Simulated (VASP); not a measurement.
# Sn2GeO3 (P4mm) in VASP: single point with PBE

Aim: the single point of Sn2GeO3 with PBE.

All numbers are computed with VASP 6.6.1; they aren't measurements. Logs are shortened: lines on timing, memory, paths and dates and some standing lists are left out, and cuts for length are marked.

### 1 The cell of the first run

It takes space group P4mm (No. 99, tetragonal). The conventional cell has a = 3.790 Å, b = 3.790 Å, c = 14.732 Å, α = 90.00°, β = 90.00°, γ = 90.00°. Sn (site symmetry 4mm) has 4 O at 2.24 Å within 3.0 Å. Sn (site symmetry 4mm) has 4 O at 2.24 Å within 3.0 Å. Sn (site symmetry 4mm) has 4 O at 2.24 Å within 3.0 Å. Within 3.0 Å of Sn (site symmetry 4mm) lie 4 O at 2.23 Å. Within 2.8 Å of Ge (site symmetry 4mm) lie 4 O at 2.13 Å. Within 2.8 Å of Ge (site symmetry 4mm) lie 4 O at 2.13 Å. O (site symmetry 2mm) has 2 Ge at 2.13 Å and 2 Sn at 2.24 Å and 4 O at 2.68 Å within 2.8 Å. Within 2.8 Å of O (site symmetry 2mm) lie 2 Ge at 2.13 Å and 2 Sn at 2.24 Å and 4 O at 2.68 Å.

### 2 Single point, PBE

File INCAR:

```
SYSTEM = Sn2GeO3
PREC     = Accurate       ! precision mode
ENCUT    = 520            ! plane-wave cutoff, eV
EDIFF    = 1E-6           ! SCF threshold, eV
ISMEAR   = 0              ! smearing method
SIGMA    = 0.02           ! smearing width, eV
LREAL    = .FALSE.        ! projectors in reciprocal space
LASPH    = .TRUE.         ! aspherical terms in the spheres
NELM     = 60             ! most SCF steps
ALGO     = Normal         ! electronic algorithm
ISIF     = 2              ! what is computed and relaxed
LWAVE    = .FALSE.        ! write WAVECAR
LCHARG   = .FALSE.        ! write CHGCAR
GGA      = PE             ! functional
NBANDS   = 72             ! bands
```

File KPOINTS:

```
regular mesh
0
G
  8 8 2
  0 0 0
```

File POSCAR:

```
Sn2GeO3
1.0
    3.7901648000      0.0000000000      0.0000000000
    0.0000000000      3.7901648000      0.0000000000
    0.0000000000      0.0000000000     14.7316261000
Sn Ge O
4 2 6
Direct
    0.0000000000      0.0000000000      0.0789740000
    0.0000000000      0.0000000000      0.4041910000
    0.0000000000      0.0000000000      0.7521350000
    0.5000000000      0.5000000000      0.5909760000
    0.5000000000      0.5000000000      0.2571000000
    0.5000000000      0.5000000000      0.9315280000
    0.0000000000      0.5000000000      0.9979800000
    0.0000000000      0.5000000000      0.3234580000
    0.0000000000      0.5000000000      0.6711100000
    0.5000000000      0.0000000000      0.9979800000
    0.5000000000      0.0000000000      0.3234580000
    0.5000000000      0.0000000000      0.6711100000
```

Potentials or basis: VASP PAW PBE potentials, release 64 (Sn_d, Ge_d, O).

The run is started by

```sh
$ cat potpaw_PBE.64/Sn_d/POTCAR potpaw_PBE.64/Ge_d/POTCAR potpaw_PBE.64/O/POTCAR > POTCAR
$ mpirun -np 1 vasp_std > vasp.out
```

OUTCAR:

```text
SYSTEM = Sn2GeO3
   PREC = Accurate
   ENCUT = 520
   EDIFF = 1E-6
   ISMEAR = 0
   LREAL = .FALSE.
   LASPH = .TRUE.
   NELM = 60
   ISIF = 2
   GGA = PE

 ion  position               nearest neighbor table
   1  0.000  0.000  0.079-   7 2.24  10 2.24   7 2.24  10 2.24
   2  0.000  0.000  0.404-   8 2.24  11 2.24   8 2.24  11 2.24
   3  0.000  0.000  0.752-   9 2.24  12 2.24   9 2.24  12 2.24   4 3.58   4 3.58   4 3.58   4 3.58

   4  0.500  0.500  0.591-   9 2.23  12 2.23  12 2.23   9 2.23   3 3.58   3 3.58   3 3.58   3 3.58

   5  0.500  0.500  0.257-   8 2.13  11 2.13  11 2.13   8 2.13
   6  0.500  0.500  0.932-   7 2.13  10 2.13  10 2.13   7 2.13
   7  0.000  0.500  0.998-   6 2.13   6 2.13   1 2.24   1 2.24
   8  0.000  0.500  0.323-   5 2.13   5 2.13   2 2.24   2 2.24
   9  0.000  0.500  0.671-   4 2.23   4 2.23   3 2.24   3 2.24
  10  0.500  0.000  0.998-   6 2.13   6 2.13   1 2.24   1 2.24
  11  0.500  0.000  0.323-   5 2.13   5 2.13   2 2.24   2 2.24
  12  0.500  0.000  0.671-   4 2.23   4 2.23   3 2.24   3 2.24

  LATTYP: Found a simple tetragonal cell.
 ALAT       =     3.7901648000
 C/A-ratio  =     3.8868035765

  Lattice vectors:

 A1 = (   3.7901648000,   0.0000000000,   0.0000000000)
 A2 = (   0.0000000000,   3.7901648000,   0.0000000000)
 A3 = (   0.0000000000,   0.0000000000,  14.7316261000)

Analysis of symmetry for initial positions (statically):
=====================================================================
 Subroutine PRICEL returns:
 Original cell was already a primitive cell.

 Routine SETGRP: Setting up the symmetry group for a
 simple tetragonal supercell.

 Subroutine GETGRP returns: Found  8 space group operations
 (whereof  8 operations were pure point group operations)
 out of a pool of 16 trial point group operations.

The static configuration has the point symmetry C_4v.

Analysis of symmetry for dynamics (positions and initial velocities):
=====================================================================
 Subroutine PRICEL returns:
 Original cell was already a primitive cell.

 Routine SETGRP: Setting up the symmetry group for a
 simple tetragonal supercell.

 Subroutine GETGRP returns: Found  8 space group operations
 (whereof  8 operations were pure point group operations)
 out of a pool of 16 trial point group operations.

The dynamic configuration has the point symmetry C_4v.

 Subroutine INISYM returns: Found  8 space group operations
 (whereof  8 operations are pure point group operations),
 and found     1 'primitive' translations

----------------------------------------------------------------------------------------

                                     Primitive cell

  volume of cell :     211.6250

  direct lattice vectors                    reciprocal lattice vectors
     3.790164800  0.000000000  0.000000000     0.263840770  0.000000000  0.000000000
     0.000000000  3.790164800  0.000000000     0.000000000  0.263840770  0.000000000
     0.000000000  0.000000000 14.731626100     0.000000000  0.000000000  0.067881169

  length of vectors
     3.790164800  3.790164800 14.731626100     0.263840770  0.263840770  0.067881169

  position of ions in fractional coordinates (direct lattice)
     0.000000000  0.000000000  0.078974000
     0.000000000  0.000000000  0.404191000
     0.000000000  0.000000000  0.752135000
     0.500000000  0.500000000  0.590976000
     0.500000000  0.500000000  0.257100000
     0.500000000  0.500000000  0.931528000
     0.000000000  0.500000000  0.997980000
     0.000000000  0.500000000  0.323458000
     0.000000000  0.500000000  0.671110000
     0.500000000  0.000000000  0.997980000
     0.500000000  0.000000000  0.323458000
     0.500000000  0.000000000  0.671110000

  ion indices of the primitive-cell ions
   primitive index   ion index
                 1           1
                 2           2
                 3           3
                 4           4
                 5           5
                 6           6
                 7           7
                 8           8
                 9           9
                10          10
                11          11
                12          12

----------------------------------------------------------------------------------------

 KPOINTS: regular mesh

Automatic generation of k-mesh.
 Grid dimensions read from file:
 generate k-points for:    8    8    2

 Generating k-lattice:

  Cartesian coordinates                     Fractional coordinates (reciprocal lattice)
     0.032980096  0.000000000  0.000000000     0.125000000  0.000000000  0.000000000
     0.000000000  0.032980096  0.000000000     0.000000000  0.125000000  0.000000000
     0.000000000  0.000000000  0.033940584     0.000000000  0.000000000  0.500000000

  Length of vectors
     0.032980096  0.032980096  0.033940584

  Shift w.r.t. Gamma in fractional coordinates (k-lattice)
     0.000000000  0.000000000  0.000000000

 Subroutine IBZKPT returns following result:
 ===========================================

 Found     30 irreducible k-points:

 Following reciprocal coordinates:
            Coordinates               Weight
  0.000000  0.000000  0.000000      1.000000
  0.125000  0.000000  0.000000      4.000000
  0.250000  0.000000  0.000000      4.000000
  0.375000  0.000000  0.000000      4.000000
  0.500000  0.000000  0.000000      2.000000
  0.125000  0.125000  0.000000      4.000000
[... 16 lines left out ...]
  0.375000  0.125000  0.500000      8.000000
  0.500000  0.125000  0.500000      4.000000
 [... further k-points ...]
   k-points           NKPTS =     30   k-points in BZ     NKDIM =     30   number of bands    NBANDS=     72
   number of dos      NEDOS =    301   number of ions     NIONS =     12
   total plane-waves  NPLWV =  87808
   dimension x,y,z NGX =    28 NGY =   28 NGZ =  112
   dimension x,y,z NGXF=    56 NGYF=   56 NGZF=  224
   ions per type =               4   2   6
   NGX,Y,Z   is equivalent  to a cutoff of  12.28, 12.28, 12.64 a.u.
   NGXF,Y,Z  is equivalent  to a cutoff of  24.56, 24.56, 25.28 a.u.
 SYSTEM =  Sn2GeO3
   PREC   = accura    normal or accurate (medium, high low for compatibility)
   ISTART =      0    job   : 0-new  1-cont  2-samecut
   ICHARG =      2    charge: 1-file 2-atom 10-const
   ISPIN  =      1    spin polarized calculation?
   LNONCOLLINEAR =      F non collinear calculations
   LSORBIT =      F    spin-orbit coupling
   LASPH  =      T    aspherical Exc in radial PAW
   ENCUT  =  520.0 eV  38.22 Ry    6.18 a.u.   7.05  7.05 27.39*2*pi/ulx,y,z
   NELM   =     60;   NELMIN=  2; NELMDL= -5     # of ELM steps
   EDIFF  = 0.1E-05   stopping-criterion for ELM
   LREAL  =      F    real-space projection
   EDIFFG = 0.1E-04   stopping-criterion for IOM
   NSW    =      0    number of steps for IOM
   IBRION =     -1    ionic relax: 0-MD 1-quasi-New 2-CG
   NFREE  =      0    steps in history (QN), initial steepest desc. (CG)
   ISIF   =      2    stress and relaxation
   ISYM   =      2    0-nonsym 1-usesym 2-fastsym
   POTIM  = 0.5000    time-step for ionic-motion
   TEBEG  =    0.0;   TEEND  =   0.0 temperature during run
   PSTRESS=    0.0 pullay stress
   NELECT =     120.0000    total number of electrons
   NUPDOWN=      -1.0000    fix difference up-down
   EMIN   =  10.00;   EMAX   =-10.00  energy-range for DOS
   EFERMI =   0.00;   METHOD = LEGACY
   ISMEAR =     0;   SIGMA  =   0.02  broadening in eV -4-tet -1-fermi 0-gaus
   EFERMI_NEDOS =   21; number of points for ismear=-14 and -15
   IALGO  =     38    algorithm
   IMIX   =      4    mixing-type and parameters
     AMIX     =   0.40;   BMIX     =  1.00
     AMIX_MAG =   1.60;   BMIX_MAG =  1.00
  volume/ion in A,a.u.               =      17.64       119.01
  Fermi-wavevector in a.u.,A,eV,Ry     =   1.355022  2.560620 24.981441  1.836084
  Thomas-Fermi vector in A             =   2.482144
   LORBIT       =      0    0 simple, 1 ext, 2 COOP (PROOUT), +10 PAW based schemes
   GGA     = PE    functional components
   LHFCALC =     F    Hartree Fock is set to
   AEXX    =    0.0000 exact exchange contribution
   IVDW    =     0    specifies the selected vdW correction
   LEPSILON=     F    determine dielectric tensor
   LRPA    =     F    only Hartree local field effects (RPA)
 non-spin polarized calculation
 Gauss-broadening in eV      SIGMA  =   0.02
  energy-cutoff  :      520.00
  volume of cell :      211.62
 maximum number of plane-waves:      5736
   NGX = 15   NGY = 15   NGZ = 55

 number of electron     119.9999934 magnetization

 Free energy of the ion-electron system (eV)
  ---------------------------------------------------
  ext. energy  EPLUGINS =         0.00000000
  ---------------------------------------------------
  free energy    TOTEN  =       -68.50624893 eV

  energy without entropy =      -68.50624893  energy(sigma->0) =      -68.50624893

 E-fermi :   5.6302     XC(G=0):  -9.9752

 val. band max:        5.5080145637   @ k =   0.1250   0.1250   0.0000
 cond. band min:       6.3558955378   @ k =   0.5000   0.5000   0.0000
 fundamental gap:      0.8478809741
 Fermi energy:         5.6302383637

 k-point     1 :       0.0000    0.0000    0.0000
  band No.  band energies     occupation
      1     -19.1498      2.00000
      2     -19.1144      2.00000
      3     -19.0860      2.00000
      4     -19.0759      2.00000
      5     -19.0759      2.00000
      6     -19.0625      2.00000
[... 64 lines left out ...]
     71      10.8453      0.00000
     72      10.8453      0.00000
[... 1723 lines left out ...]
     71      11.1922      0.00000
     72      11.2448      0.00000

 [... further k-points ...]

------------------------ aborting loop because EDIFF is reached ----------------------------------------

  FORCE on cell =-STRESS in cart. coord.  units (eV):
  Direction    XX          YY          ZZ          XY          YZ          ZX
  --------------------------------------------------------------------------------------
  -------------------------------------------------------------------------------------
  Total        0.2662316      0.2662316      0.2685331      0.0000000      0.0000000      0.0000000
  in kB        2.0155954      2.0155954      2.0330196      0.0000000      0.0000000      0.0000000
  external PRESSURE =       2.0214035 kB  Pullay stress =       0.0000000 kB

 VOLUME and BASIS-vectors are now :
 -----------------------------------------------------------------------------
  energy-cutoff  :      520.00
  volume of cell :      211.62
      direct lattice vectors                 reciprocal lattice vectors
     3.790164800  0.000000000  0.000000000     0.263840770  0.000000000  0.000000000
     0.000000000  3.790164800  0.000000000     0.000000000  0.263840770  0.000000000
     0.000000000  0.000000000 14.731626100     0.000000000  0.000000000  0.067881169

 POSITION                                       TOTAL-FORCE (eV/Angst)
 -----------------------------------------------------------------------------------
      0.00000      0.00000      1.16342         0.000000     -0.000000      0.080972
      0.00000      0.00000      5.95439         0.000000     -0.000000      0.077163
      0.00000      0.00000     11.08017         0.000000     -0.000000      0.083550
      1.89508      1.89508      8.70604        -0.000000     -0.000000     -0.086585
      1.89508      1.89508      3.78750         0.000000      0.000000     -0.062685
      1.89508      1.89508     13.72292         0.000000     -0.000000     -0.063497
      0.00000      1.89508     14.70187         0.000000     -0.000000     -0.008832
      0.00000      1.89508      4.76506         0.000000     -0.000000     -0.006603
      0.00000      1.89508      9.88654         0.000000     -0.000000      0.000976
      1.89508      0.00000     14.70187         0.000000     -0.000000     -0.008832
      1.89508      0.00000      4.76506         0.000000     -0.000000     -0.006603
      1.89508      0.00000      9.88654         0.000000     -0.000000      0.000976
 -----------------------------------------------------------------------------------
    total drift:                                0.000000      0.000000     -0.000612

  FREE ENERGIE OF THE ION-ELECTRON SYSTEM (eV)
  ---------------------------------------------------
  free  energy   TOTEN  =       -68.5062489256 eV

  energy  without entropy=      -68.5062489256  energy(sigma->0) =      -68.50624893
```

Wall time 11 min (1 thread of Intel Xeon 8481C, shared host); peak memory 0.49 GiB.

Results:

```yaml
Free_energy: -68.5062 eV
Pressure: 0.2 GPa
Largest_force: 0.087 eV/Å
Band_gap_on_the_k_mesh: 0.85 eV (least direct gap 1.49 eV)
```

Forces in eV/Å, atoms in the order of the input:
```
Sn   0.000  0.000  0.081
Sn   0.000  0.000  0.077
Sn   0.000  0.000  0.084
Sn   0.000  0.000 -0.087
Ge   0.000  0.000 -0.063
Ge   0.000  0.000 -0.063
O    0.000  0.000 -0.009
O    0.000  0.000 -0.007
O    0.000  0.000  0.001
O    0.000  0.000 -0.009
O    0.000  0.000 -0.007
O    0.000  0.000  0.001
```

Levels at points of the mesh, in eV from the valence-band top:
| k point | band 57 | band 58 | band 59 | band 60 | band 61 | band 62 | band 63 | band 64 |
| --- | --- | --- | --- | --- | --- | --- | --- | --- |
| (0.00, 0.00, 0.00) | -2.54 | -1.19 | -0.85 | -0.11 | 1.37 | 1.87 | 2.46 | 3.78 |
| (0.50, 0.00, 0.00) | -1.52 | -1.48 | -1.46 | -1.36 | 2.64 | 2.67 | 2.97 | 3.02 |
| (0.50, 0.50, 0.00) | -1.89 | -1.88 | -1.68 | -1.37 | 0.85 | 0.85 | 2.10 | 2.10 |
| (0.00, 0.00, 0.50) | -2.54 | -1.61 | -0.59 | -0.10 | 1.49 | 1.79 | 2.39 | 3.59 |
| (0.50, 0.00, 0.50) | -1.86 | -1.78 | -1.32 | -1.20 | 2.60 | 2.72 | 2.96 | 3.01 |
| (0.50, 0.50, 0.50) | -1.88 | -1.74 | -1.64 | -1.52 | 1.13 | 1.13 | 1.33 | 1.33 |

Caveat: spin-orbit coupling is left out, which moves the levels of the heavy elements. A k mesh can miss the band edges.
